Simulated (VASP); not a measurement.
# Ba16Ti16O47 (a cell with a defect) in VASP: single point with PBE

Aim: the single point of Ba16Ti16O47 (a cell with a defect) with PBE.

All numbers are computed with VASP 6.6.1; they aren't measurements. Logs are shortened: lines on timing, memory, paths and dates and some standing lists are left out, and cuts for length are marked.

### 1 The cell of the first run

The cell holds a defect, 79 atoms: a = 11.587 Å, b = 11.587 Å, c = 11.270 Å, α = 60.90°, β = 60.90°, γ = 58.20°.

### 2 Single point, PBE

Input file INCAR:

```
PREC = Accurate
ENCUT = 520
EDIFF = 1E-6
ISMEAR = -1
SIGMA = 0.01
LREAL = Auto
LASPH = True
NELM = 120
ALGO = Normal
ISIF = 2
LWAVE = False
LCHARG = True
GGA = PE
LELF = True
LVHAR = True
NBANDS = 362
GGA_COMPAT = False
```

Input file KPOINTS:

```
regular mesh
0
Gamma
  1 1 1
```

Input file POSCAR:

```
Ba16Ti16O47
1.0
    0.0000000000      7.9691230600      8.4107998800
    7.9691230600      0.0000000000      8.4107998800
    7.9691230600      7.9691230600      0.0000000000
Ba Ti O
16 16 47
Direct
    0.1458973736      0.1458470544      0.1086444354
    0.3973215894      0.3972972454      0.3483460274
    0.1459133298      0.1458824607      0.5996606756
    0.3972730476      0.3973065519      0.8572802985
    0.1505793818      0.6466477661      0.1014669205
    0.3991605765      0.9021223164      0.3493882858
    0.1429285119      0.6516846159      0.6027172706
    0.4003653994      0.8913884355      0.8541736414
    0.6466160948      0.1505630197      0.1014806475
    0.9021609998      0.3991410352      0.3493612724
    0.6518217249      0.1427522866      0.6027056459
    0.8914143228      0.4003585353      0.8541531500
    0.6506327646      0.6506441837      0.0979178545
    0.8986554199      0.8985675809      0.3533832203
    0.6506328261      0.6506781260      0.6008937126
    0.8986259123      0.8985592801      0.8494609092
    0.0268560784      0.0266790201      0.4733298228
    0.2762784849      0.2761582709      0.2238957463
    0.0161242643      0.0164187760      0.9836247595
    0.2491609831      0.2492145649      0.7508007366
    0.0278889361      0.5288513344      0.4711751353
    0.2768468504      0.7755940739      0.2244303880
    0.0280468260      0.5287081874      0.9721106493
    0.2770307642      0.7754095657      0.7231406399
    0.5288523955      0.0279061847      0.4713047033
    0.7755121347      0.2769083397      0.2246593949
    0.5287148771      0.0280840085      0.9719427122
    0.7752883284      0.2771051569      0.7229177992
    0.5344563224      0.5345732738      0.4654776653
    0.7794759269      0.7796433230      0.2203867857
    0.5268276203      0.5267045201      0.9733471054
    0.7762971789      0.7761331709      0.7238776722
    0.1393520302      0.3892110153      0.1099474203
    0.3892163304      0.1393224606      0.3615817129
    0.1393545475      0.3891719973      0.3616245401
    0.3892745680      0.1393113054      0.1099768516
    0.1351523825      0.1351064552      0.3649114225
    0.3846825190      0.3846635708      0.1154220684
    0.1488758444      0.3914086784      0.6086249439
    0.3916692320      0.1488037391      0.8512269971
    0.1489000190      0.3914743883      0.8512381317
    0.3915591581      0.1487924214      0.6085759810
    0.1403764737      0.1402930266      0.8597348233
    0.1400725297      0.8913049997      0.1087282462
    0.3885676624      0.6316759675      0.3683483689
    0.1398599559      0.8891403917      0.3607204681
    0.3896855653      0.6393124044      0.1108947332
    0.1354374950      0.6360629678      0.3639726622
    0.3851567727      0.8827919542      0.1172372761
    0.1398429626      0.8891570283      0.6103998125
    0.3896513078      0.6393421439      0.8602837133
    0.1399991275      0.8913713870      0.8601253454
    0.3885695659      0.6316959407      0.6116928143
    0.1354155256      0.6360898119      0.8646396799
    0.3851335142      0.8827986864      0.6149362476
    0.6393678483      0.3896240578      0.1108822050
    0.8892398505      0.1397487265      0.3606873905
    0.6319675742      0.3883446580      0.3682938021
    0.8914726427      0.1398937105      0.1086510773
    0.6361133245      0.1354061614      0.3639463985
    0.8828437506      0.3850697835      0.1172238779
    0.6319877342      0.3883237846      0.6116997989
    0.8915692297      0.1398029494      0.8602266574
    0.6393918373      0.3895743875      0.8603083066
    0.8892417974      0.1397240707      0.6104569662
    0.6361877286      0.1353592221      0.8646754040
    0.8828257604      0.3850396213      0.6149864719
    0.6428902274      0.8919205141      0.1081077124
    0.8920504485      0.6426880049      0.3573359551
    0.6428218684      0.8919402451      0.3572967067
    0.8920182324      0.6427258090      0.1080974566
    0.6407123708      0.6407190214      0.3593260199
    0.8916240915      0.8915638590      0.1084608539
    0.6384812588      0.8900833466      0.6108189371
    0.8900898897      0.6384446353      0.8607047579
    0.6385326259      0.8900485060      0.8607298287
    0.8901223731      0.6384037104      0.6108629812
    0.6351447120      0.6351149722      0.8649262381
    0.8847186652      0.8846206619      0.6153787621
```

Potentials or basis: VASP PAW PBE potentials, release 64 (Ba_sv, Ti_sv, O).

Launch:

```bash
cat potpaw_PBE.64/Ba_sv/POTCAR potpaw_PBE.64/Ti_sv/POTCAR potpaw_PBE.64/O/POTCAR > POTCAR
mpirun -np 1 vasp_gam > vasp.out
```

OUTCAR:

```text
PREC = Accurate
   ENCUT = 520
   EDIFF = 1E-6
   ISMEAR = -1
   LREAL = Auto
   LASPH = True
   NELM = 120
   ISIF = 2
   GGA = PE

 ion  position               nearest neighbor table
   1  0.146  0.146  0.109-  37 2.77  33 2.79  36 2.79  61 2.84  49 2.84  43 2.87  41 2.91  40 2.91
                            57 2.95  46 2.95  59 2.98  44 2.98  20 3.35  17 3.42  22 3.47  26 3.47
   2  0.397  0.397  0.348-  47 2.78  56 2.78  38 2.78  45 2.78  58 2.78  48 2.83  60 2.83  42 2.95
                            39 2.95  35 2.97  34 2.97  18 3.44  25 3.46  21 3.46  31 3.52  26 3.55
   3  0.146  0.146  0.600-  37 2.77  35 2.79  34 2.79  67 2.84  55 2.84  43 2.87  39 2.91  42 2.91
                            65 2.95  50 2.95  63 2.99  52 2.99  20 3.35  17 3.42  24 3.47  28 3.47
   4  0.397  0.397  0.857-  38 2.78  51 2.78  64 2.78  53 2.78  62 2.78  54 2.83  66 2.83  41 2.95
                            40 2.95  33 2.97  36 2.97  18 3.44  27 3.46  23 3.46  31 3.52  28 3.55
   5  0.151  0.647  0.101-  51 2.78  47 2.78  38 2.81  52 2.81  44 2.81  48 2.82  54 2.82  73 2.84
                            69 2.98  71 2.98  33 3.01  35 3.01  19 3.46  21 3.46  23 3.46  18 3.47
   6  0.399  0.902  0.349-  36 2.76  34 2.76  68 2.81  70 2.81  37 2.81  49 2.82  55 2.82  72 2.84
                            46 3.02  50 3.03  45 3.10  53 3.10  29 3.44  17 3.49  24 3.50  22 3.50
   7  0.143  0.652  0.603-  46 2.78  50 2.78  79 2.78  45 2.78  53 2.78  48 2.83  54 2.83  39 2.95
                            41 2.95  77 2.97  75 2.97  32 3.44  23 3.46  21 3.46  17 3.52  24 3.55
   8  0.400  0.891  0.854-  78 2.77  74 2.79  76 2.79  55 2.84  49 2.84  43 2.87  42 2.91  40 2.91
                            51 2.95  47 2.95  52 2.98  44 2.99  20 3.35  31 3.42  22 3.47  24 3.47
   9  0.647  0.151  0.101-  64 2.78  56 2.78  38 2.80  63 2.81  59 2.81  66 2.82  60 2.82  73 2.84
[... 7 lines left out ...]
  13  0.651  0.651  0.098-  76 2.76  75 2.76  68 2.81  71 2.81  78 2.81  49 2.82  61 2.82  72 2.84
                            47 3.02  56 3.03  45 3.10  58 3.10  29 3.44  31 3.49  26 3.50  22 3.50
  14  0.899  0.899  0.353-  57 2.78  46 2.78  79 2.81  59 2.81  44 2.81  48 2.82  60 2.82  73 2.84
                            70 2.98  69 2.98  74 3.01  77 3.01  19 3.46  21 3.46  25 3.46  32 3.47
  15  0.651  0.651  0.601-  74 2.76  77 2.76  70 2.81  69 2.81  78 2.81  55 2.82  67 2.82  72 2.84
                            51 3.03  64 3.03  53 3.10  62 3.10  29 3.44  31 3.49  28 3.50  24 3.50
  16  0.899  0.899  0.849-  65 2.78  50 2.78  79 2.80  63 2.81  52 2.81  66 2.82  54 2.82  73 2.84
                            68 2.98  71 2.98  76 3.01  75 3.01  19 3.46  23 3.46  27 3.47  32 3.47
  17  0.027  0.027  0.473-  37 1.82  50 2.00  46 2.00  65 2.00  57 2.01  79 2.39   3 3.42   1 3.42
                             6 3.49  10 3.49   7 3.52  11 3.52  16 3.53  14 3.53
  18  0.276  0.276  0.224-  38 1.82  34 2.01  35 2.01  36 2.01  33 2.01  37 2.37   4 3.44   2 3.44
                             9 3.47   5 3.47   6 3.51  10 3.51   3 3.53   1 3.53
  19  0.016  0.016  0.984-  63 1.98  59 1.98  52 1.98  44 1.98  43 2.09  73 2.10   9 3.46  16 3.46
                            14 3.46   5 3.46  12 3.60   3 3.60   1 3.60   8 3.60
  20  0.249  0.249  0.751-  43 1.83  39 1.96  42 1.97  41 1.97  40 1.97   3 3.35  12 3.35   8 3.35
                             1 3.35   2 3.80   7 3.80  11 3.80   4 3.80
  21  0.028  0.529  0.471-  48 1.81  69 2.00  35 2.00  77 2.00  39 2.06  67 2.43   7 3.46   2 3.46
                             5 3.46  14 3.46  10 3.54  15 3.54   3 3.60  12 3.60
  22  0.277  0.776  0.224-  49 1.81  47 2.00  46 2.00  44 2.02  45 2.06  48 2.36   1 3.47   8 3.47
                            13 3.50   6 3.50   5 3.55  14 3.55   7 3.55   2 3.55
  23  0.028  0.529  0.972-  54 1.81  33 2.00  71 2.00  75 2.00  41 2.06  61 2.43   4 3.46   7 3.46
                             5 3.46  16 3.46  10 3.54  13 3.54   1 3.60  12 3.60
  24  0.277  0.775  0.723-  55 1.81  51 2.00  50 2.00  52 2.02  53 2.05  54 2.36   8 3.47   3 3.47
                            15 3.50   6 3.50   5 3.55   4 3.55  16 3.55   7 3.55
  25  0.529  0.028  0.471-  60 1.81  74 2.00  70 2.00  34 2.00  42 2.06  55 2.43  11 3.46   2 3.46
                            14 3.46   9 3.46  15 3.54   6 3.54   8 3.60   3 3.60
  26  0.776  0.277  0.225-  61 1.81  57 2.00  56 2.00  59 2.02  58 2.05  60 2.36   1 3.47  12 3.47
                            10 3.50  13 3.50  11 3.55  14 3.55   9 3.55   2 3.55
  27  0.529  0.028  0.972-  66 1.81  76 2.00  36 2.00  68 2.00  40 2.06  49 2.43   4 3.46  11 3.46
                            16 3.47   9 3.47  13 3.54   6 3.54   8 3.60   1 3.60
  28  0.775  0.277  0.723-  67 1.81  65 2.00  64 2.00  63 2.03  62 2.05  66 2.36  12 3.47   3 3.47
                            10 3.50  15 3.50   4 3.55  11 3.55  16 3.55   9 3.55
  29  0.534  0.535  0.465-  72 1.79  45 1.98  53 1.98  58 1.98  62 1.99   6 3.44  13 3.44  15 3.44
                            10 3.44   7 3.68   2 3.68   4 3.68  11 3.68
  30  0.779  0.780  0.220-  73 1.88  68 1.99  70 2.00  71 2.00  69 2.00  72 2.34   9 3.47  16 3.47
                            14 3.48   5 3.48  13 3.57   6 3.57  10 3.57  15 3.57
  31  0.527  0.527  0.973-  78 1.82  56 2.00  47 2.00  64 2.00  51 2.00  38 2.39  12 3.42   8 3.42
                            13 3.49  15 3.49   2 3.52   4 3.52   9 3.53   5 3.53
[... 316 lines left out ...]
   EDIFF  = 0.1E-05   stopping-criterion for ELM
   LREAL  =      T    real-space projection
   EDIFFG = 0.1E-04   stopping-criterion for IOM
   NSW    =      0    number of steps for IOM
   IBRION =     -1    ionic relax: 0-MD 1-quasi-New 2-CG
   NFREE  =      0    steps in history (QN), initial steepest desc. (CG)
   ISIF   =      2    stress and relaxation
   ISYM   =      2    0-nonsym 1-usesym 2-fastsym
   POTIM  = 0.5000    time-step for ionic-motion
   TEBEG  =    0.0;   TEEND  =   0.0 temperature during run
   PSTRESS=    0.0 pullay stress
   NELECT =     634.0000    total number of electrons
   NUPDOWN=      -1.0000    fix difference up-down
   EMIN   =  10.00;   EMAX   =-10.00  energy-range for DOS
   EFERMI =   0.00;   METHOD = LEGACY
   ISMEAR =    -1;   SIGMA  =   0.01  broadening in eV -4-tet -1-fermi 0-gaus
   EFERMI_NEDOS =   21; number of points for ismear=-14 and -15
   IALGO  =     38    algorithm
   IMIX   =      4    mixing-type and parameters
     AMIX     =   0.40;   BMIX     =  1.00
     AMIX_MAG =   1.60;   BMIX_MAG =  1.00
  volume/ion in A,a.u.               =      13.52        91.26
  Fermi-wavevector in a.u.,A,eV,Ry     =   1.375757  2.599804 25.751854  1.892708
  Thomas-Fermi vector in A             =   2.501064
   LORBIT       =      0    0 simple, 1 ext, 2 COOP (PROOUT), +10 PAW based schemes
   GGA     = PE    functional components
   LHFCALC =     F    Hartree Fock is set to
   AEXX    =    0.0000 exact exchange contribution
   IVDW    =     0    specifies the selected vdW correction
   LEPSILON=     F    determine dielectric tensor
   LRPA    =     F    only Hartree local field effects (RPA)
 non-spin polarized calculation
  energy-cutoff  :      520.00
  volume of cell :     1068.29
 maximum number of plane-waves:     14416
 NGX is ok and might be reduce to    90
   NGX = 43   NGY = 43   NGZ = 41

 number of electron     634.0000024 magnetization

 Free energy of the ion-electron system (eV)
  ---------------------------------------------------
  ext. energy  EPLUGINS =         0.00000000
  ---------------------------------------------------
  free energy    TOTEN  =      -629.24077579 eV

  energy without entropy =     -629.24042081  energy(sigma->0) =     -629.24059830

 E-fermi :   5.7639     XC(G=0): -10.9571

 val. band max:        5.6960842163   @ k =   0.0000   0.0000   0.0000
 cond. band min:       5.8316752012   @ k =   0.0000   0.0000   0.0000
 fundamental gap:      0.1355909849
 Fermi energy:         5.7638540131

 k-point     1 :       0.0000    0.0000    0.0000
  band No.  band energies     occupation
      1     -53.0360      2.00000
      2     -52.8497      2.00000
      3     -52.7165      2.00000
      4     -52.6941      2.00000
      5     -52.6941      2.00000
      6     -52.6935      2.00000
[... 321 lines left out ...]
    328       6.9096      0.00000
    329       6.9152      0.00000
 [bands above 329 left out]

------------------------ aborting loop because EDIFF is reached ----------------------------------------

  FORCE on cell =-STRESS in cart. coord.  units (eV):
  Direction    XX          YY          ZZ          XY          YZ          ZX
  --------------------------------------------------------------------------------------
  -------------------------------------------------------------------------------------
  Total       17.0618325     17.0637673     10.0977944     -0.0033188     -0.0785046     -0.0274411
  in kB       25.5886807     25.5915824     15.1442839     -0.0049774     -0.1177381     -0.0411551
  external PRESSURE =      22.1081823 kB  Pullay stress =       0.0000000 kB

 VOLUME and BASIS-vectors are now :
 -----------------------------------------------------------------------------
  energy-cutoff  :      520.00
  volume of cell :     1068.29
      direct lattice vectors                 reciprocal lattice vectors
     0.000000000  7.969123060  8.410799880    -0.062742161  0.062742161  0.059447378
     7.969123060  0.000000000  8.410799880     0.062742161 -0.062742161  0.059447378
     7.969123060  7.969123060  0.000000000     0.062742161  0.062742161 -0.059447378

 POSITION                                       TOTAL-FORCE (eV/Angst)
 -----------------------------------------------------------------------------------
      2.02807      2.02847      2.45380        -0.027066     -0.028462     -0.015765
      5.94212      5.94232      6.68338         0.031329      0.031119     -0.053279
      5.94132      5.94157      2.45424         0.030056      0.027946     -0.019813
      9.99796      9.99769      6.68305        -0.034038     -0.030952     -0.052741
      5.96182      2.00859      6.70532         0.004706     -0.006650     -0.041310
      9.97344      5.96528     10.94483        -0.016288      0.015277     -0.060451
[... 71 lines left out ...]
     11.95401     11.95425     10.68390        -0.001071     -0.001020      0.066284
     11.95368     11.95446     14.88156         0.001102      0.002512      0.076122
 -----------------------------------------------------------------------------------
    total drift:                               -0.025113     -0.011410     -0.074194

  FREE ENERGIE OF THE ION-ELECTRON SYSTEM (eV)
  ---------------------------------------------------
  free  energy   TOTEN  =      -629.2407757882 eV

  energy  without entropy=     -629.2404208131  energy(sigma->0) =     -629.24059830
```

Wall time 36 min (1 thread of AMD EPYC 7R13, shared host); peak memory 1.4 GiB.

Results:

```yaml
Free_energy: -629.2408 eV
Pressure: 2.2 GPa
Largest_force: 0.091 eV/Å
```

Forces on the atoms (eV/Å):
```
Ba  -0.027 -0.028 -0.016
Ba   0.031  0.031 -0.053
Ba   0.030  0.028 -0.020
Ba  -0.034 -0.031 -0.053
Ba   0.005 -0.007 -0.041
Ba  -0.016  0.015 -0.060
Ba  -0.030  0.033 -0.052
Ba   0.028 -0.027 -0.018
Ba  -0.007  0.005 -0.040
Ba   0.017 -0.015 -0.061
Ba   0.036 -0.029 -0.052
Ba  -0.028  0.029 -0.020
Ba   0.016  0.017 -0.060
Ba  -0.004 -0.005 -0.040
Ba  -0.017 -0.014 -0.061
Ba   0.007  0.006 -0.041
Ti  -0.002 -0.005 -0.067
Ti  -0.005 -0.002 -0.091
Ti  -0.007 -0.007  0.016
Ti   0.007  0.006  0.063
Ti  -0.007  0.018 -0.080
Ti   0.000  0.015 -0.088
Ti  -0.024 -0.004 -0.076
Ti  -0.017  0.002 -0.086
Ti   0.015 -0.008 -0.080
Ti   0.013 -0.005 -0.085
Ti  -0.002 -0.021 -0.074
Ti   0.003 -0.012 -0.085
Ti  -0.002  0.003 -0.083
Ti  -0.002  0.000 -0.048
Ti  -0.005 -0.003 -0.066
Ti  -0.004  0.000 -0.090
O    0.001  0.000  0.031
O    0.003  0.003  0.031
O    0.001  0.003  0.031
O    0.000  0.000  0.030
O   -0.002  0.000  0.067
O    0.003  0.003  0.076
O    0.003 -0.011  0.005
O    0.000  0.009 -0.001
O    0.010  0.000  0.002
O   -0.013  0.004  0.004
O    0.001  0.002 -0.072
O    0.001  0.004  0.019
O    0.000 -0.008  0.039
O    0.000  0.000  0.033
O    0.002  0.001  0.032
O   -0.002 -0.005  0.070
O    0.000 -0.006  0.074
O    0.000  0.002  0.033
O   -0.001 -0.003  0.031
O   -0.002  0.001  0.020
O    0.011  0.000  0.036
O    0.004 -0.001  0.071
O    0.003  0.004  0.073
O    0.002  0.003  0.032
O    0.001  0.000  0.033
O   -0.006 -0.002  0.038
O    0.003  0.002  0.019
O   -0.006 -0.002  0.069
O   -0.004 -0.001  0.075
O    0.002  0.006  0.035
O    0.001 -0.002  0.019
O   -0.001 -0.001  0.032
O    0.001  0.000  0.033
O   -0.002  0.002  0.070
O    0.004  0.002  0.073
O    0.001  0.004  0.020
O    0.001 -0.004  0.021
O   -0.003  0.001  0.022
O    0.005 -0.001  0.022
O    0.001  0.001  0.083
O    0.004  0.004  0.020
O    0.002 -0.001  0.029
O   -0.001  0.002  0.029
O    0.001 -0.003  0.028
O    0.001  0.000  0.029
O   -0.001 -0.001  0.066
O    0.001  0.003  0.076
```

Stress tensor (GPa, compression positive):
```
 2.56  0.00  0.00
 0.00  2.56 -0.01
 0.00 -0.01  1.51
```

Levels at points of the mesh, in eV from the Fermi level:
| k point | band 315 | band 316 | band 317 | band 318 | band 319 | band 320 |
| --- | --- | --- | --- | --- | --- | --- |
| (0.00, 0.00, 0.00) | -2.00 | -1.94 | -0.07 | 0.07 | 0.13 | 0.13 |

Caveat: the k points lie up to 0.67 Å⁻¹ apart; spin-orbit coupling is left out, which moves the levels of the heavy elements.
